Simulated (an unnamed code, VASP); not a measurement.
## One calculation of Be7Te, two programs

```
CELL_PARAMETERS angstrom
3.84217 0.00000 0.00000
-1.92109 3.32742 0.00000
0.00000 0.00000 7.82057
ATOMIC_POSITIONS crystal
Be 0.65884 0.00000 0.72531
Be 0.00000 0.65884 0.72531
Be 0.34116 0.34116 0.72531
Be 0.65884 0.00000 0.27469
Be 0.00000 0.65884 0.27469
Be 0.34116 0.34116 0.27469
Be 0.00000 0.00000 0.50000
Te 0.00000 0.00000 0.00000
```

Alike in both runs: functional PBE; k mesh 4 × 4 × 3; occupations gaussian, width 0.2 eV; no spin polarisation.

The unnamed code relaxed the structure, and its values are those at the end. VASP's run is a single point on that final structure, the one shown.

|  | VASP | unnamed code |
| --- | --- | --- |
| version | VASP 6.6.1 | unnamed code |
| potentials or method | VASP PAW PBE potentials, release 64 (Be, Te) | scalar-relativistic, plane waves, PAW |
| plane-wave cutoff (eV) | 520 | 420 |
| valence electrons in the cell | 20 | 30 |

```csv
,VASP,unnamed code,unnamed code less VASP
gap on the k mesh at the Fermi level (eV),none,none,-
pressure (GPa),0.1,0.0,-0.11
rms of the force components (eV/Å),0.009,0.006,-0.0029
```

A gap of «none» marks a metal or a gap that the smearing closes. VASP's potentials hold 20 valence electrons a cell and the unnamed code's 30, so a difference there can come from the potentials and not from the codes.

The k mesh is coarse, so the values compare programs but aren't converged. Neither program's run includes spin-orbit coupling.

How long it took:

- unnamed code: 30 s of wall time on 1 thread of an Intel Xeon at 2.7 GHz, started by `dft run input.yaml --threads 1 --pin off --max-ram 2560MiB --backend cpu --events-out ev --progress --plain --runs-dir out`.

Each run was timed once on a shared host, so it is rough. The unnamed code's time covers its whole relaxation, of 16 steps. The unnamed code was a development build.
